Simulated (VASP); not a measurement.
Input of a VASP 6.6.1 run:

INCAR

```
PREC = Accurate
ENCUT = 600
EDIFF = 1E-6
ISMEAR = 0
SIGMA = 0.01
LREAL = F
LASPH = T
NELM = 120
ALGO = Normal
ISIF = 2
LWAVE = F
LCHARG = F
NBANDS = 16
GGA_COMPAT = F
```

File KPOINTS:

```
regular mesh
0
Gamma
  6 6 4
```

Contents of POSCAR:

```
SiC
1.0
    3.0568955367      0.0000000000      0.0000000000
   -1.5284477683      2.6473491915      0.0000000000
    0.0000000000      0.0000000000      5.0148187174
Si C
2 2
Direct
    0.3333333333      0.6666666667      0.0045346365
    0.6666666667      0.3333333333      0.5045346365
    0.3333333333      0.6666666667      0.3804653635
    0.6666666667      0.3333333333      0.8804653635
```

Potentials or basis: VASP PAW LDA potentials, release 64 (Si, C).

The run is started by

```bash
$ cat potpaw_LDA.64/Si/POTCAR potpaw_LDA.64/C/POTCAR > POTCAR
$ mpirun -np 1 vasp_std > vasp.out
```

Problem. Predict the band gap on the k mesh.

Solution. 2.12 eV (least direct gap 3.90 eV).

Problem. What does it give for the pressure?

Solution. 0.2 GPa.

A k mesh can miss the band edges. LDA gaps usually lie below the measured ones, often by a third to a half.

Time and hardware: the LDA single point behind this (4 atoms in its input) took 18 s of wall time on one MPI rank of Intel Xeon 8259CL. The host was shared with other jobs, which can slow a run.
